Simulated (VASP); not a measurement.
# Mn (Im-3m) in VASP: a series of runs

Runs on Mn. Level: PBE. Tasks: relaxation of cell and atoms, single point.

Everything below comes from runs of VASP 6.6.1. Logs are shortened: lines on timing, memory, paths and dates and some standing lists are left out, and cuts for length are marked.

### 1 The cell of the first run

The structure is cubic, space group Im-3m (No. 229). Conventional cell: a = 2.864 Å, b = 2.864 Å, c = 2.864 Å, α = 90.00°, β = 90.00°, γ = 90.00°. Within 3.3 Å of Mn (site symmetry m-3m) lie 14 Mn at 2.48 to 2.86 Å.

This isn't the form of Mn at room conditions, which is a 58-atom cubic cell.

### 2 Relaxation of cell and atoms, PBE, collinear spin, ferromagnetic start

Contents of INCAR:

```
ALGO = Normal
EDIFF = 1E-7
EDIFFG = -0.01
ENCUT = 600
GGA = PE
IBRION = 2
ISIF = 3
ISMEAR = -1
ISPIN = 2
LASPH = True
LCHARG = False
LMAXMIX = 4
LORBIT = 11
LREAL = False
LWAVE = False
MAGMOM = 3
NELM = 150
NSW = 80
PREC = Accurate
SIGMA = 0.05
```

Contents of KPOINTS:

```
k-points
0
Gamma
  15 15 15
```

Contents of POSCAR:

```
Mn
1.0
   -1.4321439648      1.4321439648      1.4321439648
    1.4321439648     -1.4321439648      1.4321439648
    1.4321439648      1.4321439648     -1.4321439648
Mn
1
Direct
    0.0000000000      0.0000000000      0.0000000000
```

Potentials or basis: VASP PAW PBE potentials, release 64 (Mn_pv).

Run with:

```
cat potpaw_PBE.64/Mn_pv/POTCAR > POTCAR
mpirun -np 1 vasp_std > vasp.out
```

OUTCAR:

```text
EDIFF = 1E-7
   EDIFFG = -0.01
   ENCUT = 600
   GGA = PE
   IBRION = 2
   ISIF = 3
   ISMEAR = -1
   ISPIN = 2
   LASPH = True
   LORBIT = 11
   LREAL = False
   NELM = 150
   NSW = 80
   PREC = Accurate

 ion  position               nearest neighbor table
   1  0.000  0.000  0.000-

  LATTYP: Found a body centered cubic cell.
 ALAT       =     2.8642879296

  Lattice vectors:

 A1 = (  -1.4321439648,   1.4321439648,   1.4321439648)
 A2 = (   1.4321439648,  -1.4321439648,   1.4321439648)
 A3 = (   1.4321439648,   1.4321439648,  -1.4321439648)

Analysis of symmetry for initial positions (statically):
=====================================================================
 Subroutine PRICEL returns:
 Original cell was already a primitive cell.

 Routine SETGRP: Setting up the symmetry group for a
 body centered cubic supercell.

 Subroutine GETGRP returns: Found 48 space group operations
 (whereof 48 operations were pure point group operations)
 out of a pool of 48 trial point group operations.

The static configuration has the point symmetry O_h .

Analysis of symmetry for dynamics (positions and initial velocities):
=====================================================================
 Subroutine PRICEL returns:
 Original cell was already a primitive cell.

 Routine SETGRP: Setting up the symmetry group for a
 body centered cubic supercell.

 Subroutine GETGRP returns: Found 48 space group operations
 (whereof 48 operations were pure point group operations)
 out of a pool of 48 trial point group operations.

The dynamic configuration has the point symmetry O_h .

Analysis of structural, dynamic, and magnetic symmetry:
=====================================================================
 Subroutine PRICEL returns:
 Original cell was already a primitive cell.

 Routine SETGRP: Setting up the symmetry group for a
 body centered cubic supercell.

 Subroutine GETGRP returns: Found 48 space group operations
 (whereof 48 operations were pure point group operations)
 out of a pool of 48 trial point group operations.

The overall configuration has the point symmetry O_h .

 Subroutine INISYM returns: Found 48 space group operations
 (whereof 48 operations are pure point group operations),
 and found     1 'primitive' translations

----------------------------------------------------------------------------------------

                                     Primitive cell

  volume of cell :      11.7495

  direct lattice vectors                    reciprocal lattice vectors
    -1.432143965  1.432143965  1.432143965     0.000000000  0.349126912  0.349126912
     1.432143965 -1.432143965  1.432143965     0.349126912  0.000000000  0.349126912
     1.432143965  1.432143965 -1.432143965     0.349126912  0.349126912  0.000000000

  length of vectors
     2.480546111  2.480546111  2.480546111     0.493740014  0.493740014  0.493740014

  position of ions in fractional coordinates (direct lattice)
     0.000000000  0.000000000  0.000000000

  ion indices of the primitive-cell ions
   primitive index   ion index
                 1           1

----------------------------------------------------------------------------------------

 KPOINTS: k-points

Automatic generation of k-mesh.
 Grid dimensions read from file:
 generate k-points for:   15   15   15

 Generating k-lattice:

  Cartesian coordinates                     Fractional coordinates (reciprocal lattice)
     0.000000000  0.023275127  0.023275127     0.066666667  0.000000000  0.000000000
     0.023275127  0.000000000  0.023275127     0.000000000  0.066666667  0.000000000
     0.023275127  0.023275127  0.000000000     0.000000000  0.000000000  0.066666667

  Length of vectors
     0.032916001  0.032916001  0.032916001

  Shift w.r.t. Gamma in fractional coordinates (k-lattice)
     0.000000000  0.000000000  0.000000000

 Subroutine IBZKPT returns following result:
 ===========================================

 Found    120 irreducible k-points:

 Following reciprocal coordinates:
            Coordinates               Weight
  0.000000  0.000000  0.000000      1.000000
  0.066667  0.000000  0.000000     12.000000
  0.133333  0.000000  0.000000     12.000000
  0.200000  0.000000  0.000000     12.000000
  0.266667  0.000000  0.000000     12.000000
  0.333333  0.000000  0.000000     12.000000
[... 16 lines left out ...]
  0.333333  0.200000  0.000000     48.000000
  0.400000  0.200000  0.000000     24.000000
 [... further k-points ...]
   k-points           NKPTS =    120   k-points in BZ     NKDIM =    120   number of bands    NBANDS=     12
   number of dos      NEDOS =    301   number of ions     NIONS =      1
   total plane-waves  NPLWV =   8000
   dimension x,y,z NGX =    20 NGY =   20 NGZ =   20
   dimension x,y,z NGXF=    40 NGYF=   40 NGZF=   40
   ions per type =               1
   NGX,Y,Z   is equivalent  to a cutoff of  13.40, 13.40, 13.40 a.u.
   NGXF,Y,Z  is equivalent  to a cutoff of  26.81, 26.81, 26.81 a.u.
 SYSTEM =  unknown system
   PREC   = accura    normal or accurate (medium, high low for compatibility)
   ISTART =      0    job   : 0-new  1-cont  2-samecut
   ICHARG =      2    charge: 1-file 2-atom 10-const
   ISPIN  =      2    spin polarized calculation?
   LNONCOLLINEAR =      F non collinear calculations
   LSORBIT =      F    spin-orbit coupling
   LASPH  =      T    aspherical Exc in radial PAW
   ENCUT  =  600.0 eV  44.10 Ry    6.64 a.u.   4.95  4.95  4.95*2*pi/ulx,y,z
   NELM   =    150;   NELMIN=  2; NELMDL= -5     # of ELM steps
   EDIFF  = 0.1E-06   stopping-criterion for ELM
   LREAL  =      F    real-space projection
   EDIFFG = -.1E-01   stopping-criterion for IOM
   NSW    =     80    number of steps for IOM
   IBRION =      2    ionic relax: 0-MD 1-quasi-New 2-CG
   NFREE  =      1    steps in history (QN), initial steepest desc. (CG)
   ISIF   =      3    stress and relaxation
   ISYM   =      2    0-nonsym 1-usesym 2-fastsym
   POTIM  = 0.5000    time-step for ionic-motion
   TEBEG  =    0.0;   TEEND  =   0.0 temperature during run
   PSTRESS=    0.0 pullay stress
   NELECT =      13.0000    total number of electrons
   NUPDOWN=      -1.0000    fix difference up-down
   EMIN   =  10.00;   EMAX   =-10.00  energy-range for DOS
   EFERMI =   0.00;   METHOD = LEGACY
   ISMEAR =    -1;   SIGMA  =   0.05  broadening in eV -4-tet -1-fermi 0-gaus
   EFERMI_NEDOS =   21; number of points for ismear=-14 and -15
   IALGO  =     38    algorithm
   IMIX   =      4    mixing-type and parameters
     AMIX     =   0.40;   BMIX     =  1.00
     AMIX_MAG =   1.60;   BMIX_MAG =  1.00
  volume/ion in A,a.u.               =      11.75        79.29
  Fermi-wavevector in a.u.,A,eV,Ry     =   1.693230  3.199741 39.008279  2.867028
  Thomas-Fermi vector in A             =   2.774673
   LORBIT       =     11    0 simple, 1 ext, 2 COOP (PROOUT), +10 PAW based schemes
   GGA     = PE    functional components
   LHFCALC =     F    Hartree Fock is set to
   AEXX    =    0.0000 exact exchange contribution
   IVDW    =     0    specifies the selected vdW correction
   LEPSILON=     F    determine dielectric tensor
   LRPA    =     F    only Hartree local field effects (RPA)
 conjugate gradient relaxation of ions
 spin polarized calculation
  energy-cutoff  :      600.00
  volume of cell :       11.75
 maximum number of plane-waves:       406
   NGX =  9   NGY =  9   NGZ =  9

--------------------------------------- Ionic step        1  -------------------------------------------

 number of electron      12.9999990 magnetization       0.9483253

 Free energy of the ion-electron system (eV)
  ---------------------------------------------------
  ext. energy  EPLUGINS =         0.00000000
  ---------------------------------------------------
  free energy    TOTEN  =        -8.81924850 eV

  energy without entropy =       -8.80032352  energy(sigma->0) =       -8.80978601

 E-fermi :   9.4535     XC(G=0): -13.4822

 val. band max:        9.4512706418   @ k =  -0.0667   0.0667   0.0667
 cond. band min:       9.4597830743   @ k =   0.2000   0.0667   0.0667
 fundamental gap:      0.0085124325
 Fermi energy:         9.4534573601

 spin component 1

 k-point     1 :       0.0000    0.0000    0.0000
  band No.  band energies     occupation
      1     -38.8869      1.00000
      2     -38.8869      1.00000
      3     -38.8869      1.00000
      4       1.3276      1.00000
      5       7.8402      1.00000
      6       7.8402      1.00000
      7       7.8402      1.00000
      8       9.3741      0.83027
      9       9.3741      0.83026
     10      32.6130      0.00000
     11      32.6130      0.00000
     12      32.6130      0.00000

 k-point     2 :       0.0667    0.0000    0.0000
  band No.  band energies     occupation
      1     -38.9118      1.00000
      2     -38.8949      1.00000
      3     -38.8869      1.00000
      4       1.5120      1.00000
      5       7.7813      1.00000
      6       7.8327      1.00000
      7       7.9500      1.00000
      8       9.3130      0.94317
      9       9.3787      0.81684
     10      31.8751      0.00000
[... 788 lines left out ...]
 POSITION                                       TOTAL-FORCE (eV/Angst)
 -----------------------------------------------------------------------------------
      0.00000      0.00000      0.00000        -0.000000      0.000000      0.000000
 -----------------------------------------------------------------------------------
    total drift:                                0.000000     -0.000000      0.000000

  FREE ENERGIE OF THE ION-ELECTRON SYSTEM (eV)
  ---------------------------------------------------
  free  energy   TOTEN  =        -8.8635109572 eV

  energy  without entropy=       -8.8477981764  energy(sigma->0) =       -8.85565457

--------------------------------------- Ionic step        4  -------------------------------------------

 number of electron      13.0000009 magnetization       0.8116836

 Free energy of the ion-electron system (eV)
  ---------------------------------------------------
  ext. energy  EPLUGINS =         0.00000000
  ---------------------------------------------------
  free energy    TOTEN  =        -8.86352531 eV

  energy without entropy =       -8.84782647  energy(sigma->0) =       -8.85567589

 E-fermi :  10.5446     XC(G=0): -13.9244

 val. band max:       10.5347910586   @ k =   0.0667   0.0667   0.0000
 cond. band min:      10.5519868574   @ k =   0.1333   0.1333   0.1333
 fundamental gap:      0.0171957988
 Fermi energy:        10.5446094799

 spin component 1

 k-point     1 :       0.0000    0.0000    0.0000
  band No.  band energies     occupation
      1     -37.7861      1.00000
      2     -37.7861      1.00000
      3     -37.7861      1.00000
      4       1.9902      1.00000
      5       8.7622      1.00000
      6       8.7622      1.00000
      7       8.7622      1.00000
      8      10.5065      0.68197
      9      10.5065      0.68193
     10      34.2384      0.00000
     11      34.2384      0.00000
     12      34.2384      0.00000

 k-point     2 :       0.0667    0.0000    0.0000
  band No.  band energies     occupation
      1     -37.8182      1.00000
      2     -37.7962      1.00000
      3     -37.7863      1.00000
      4       2.1864      1.00000
      5       8.6957      1.00000
      6       8.7532      1.00000
      7       8.8842      1.00000
      8      10.4363      0.89719
      9      10.5116      0.65920
     10      33.5667      0.00000
[... 718 lines left out ...]
 POSITION                                       TOTAL-FORCE (eV/Angst)
 -----------------------------------------------------------------------------------
      1.39726      1.39726      1.39726        -0.000000     -0.000000     -0.000000
 -----------------------------------------------------------------------------------
    total drift:                                0.000000     -0.000000      0.000000

  FREE ENERGIE OF THE ION-ELECTRON SYSTEM (eV)
  ---------------------------------------------------
  free  energy   TOTEN  =        -8.8635253058 eV

  energy  without entropy=       -8.8478264682  energy(sigma->0) =       -8.85567589

 reached required accuracy - stopping structural energy minimisation

 total charge

# of ion       s       p       d       tot
------------------------------------------
    1        0.412   6.399   5.135  11.946

 magnetization (x)

# of ion       s       p       d       tot
------------------------------------------
    1       -0.004  -0.013   0.828   0.811
```

Wall time 48 s (1 thread of Intel Xeon 6975P-C (Granite Rapids), shared host); peak memory 0.16 GiB.

What came out:

| Item | Value |
| --- | --- |
| Free energy | -8.8635 eV |
| Relaxed volume | 10.91 Å³/atom |
| Relaxed cell | a = 2.420 Å, b = 2.420 Å, c = 2.420 Å, α = 109.47°, β = 109.47°, γ = 109.47° |
| Space group after relaxing (to 0.1 Å) | Im-3m (No. 229) |
| Energy gained by relaxing | 44.3 meV/atom |
| Ionic steps | 4 |
| Pressure after relaxing | 0.1 GPa |
| Net moment | 0.81 μB per cell |
| Site moments | Mn +0.81 μB |
| Valence electrons inside the program's atomic spheres | Mn 11.95 |

The path:
| step | energy change (eV) | largest force (eV/Å) | pressure (GPa) | volume (Å³) |
| --- | --- | --- | --- | --- |
| 1 | 0.0000 | 0.0000 | -15.52 | 11.75 |
| 2 | 0.0397 | 0.0000 | 29.46 | 9.92 |
| 3 | -0.0443 | 0.0000 | -0.26 | 10.93 |
| 4 | -0.0443 | 0.0000 | 0.05 | 10.91 |

Final structure:
```
Mn
1.0
    -1.39726    1.39726    1.39726
     1.39726   -1.39726    1.39726
     1.39726    1.39726   -1.39726
Mn
1
Cartesian
  1.3973 1.3973 1.3973
```

Levels at points of the mesh, in eV from the Fermi level:
Spin up:
| k point | band 4 | band 5 | band 6 | band 7 | band 8 | band 9 | band 10 | band 11 |
| --- | --- | --- | --- | --- | --- | --- | --- | --- |
| (0.00, 0.00, 0.00) | -8.55 | -1.78 | -1.78 | -1.78 | -0.04 | -0.04 | 23.69 | 23.69 |
Spin down:
| k point | band 2 | band 3 | band 4 | band 5 | band 6 | band 7 | band 8 | band 9 | band 10 | band 11 |
| --- | --- | --- | --- | --- | --- | --- | --- | --- | --- | --- |
| (0.00, 0.00, 0.00) | -47.40 | -47.40 | -8.44 | -1.10 | -1.10 | -1.10 | 0.98 | 0.98 | 23.66 | 23.66 |

(Continued in part 2 of 2.)
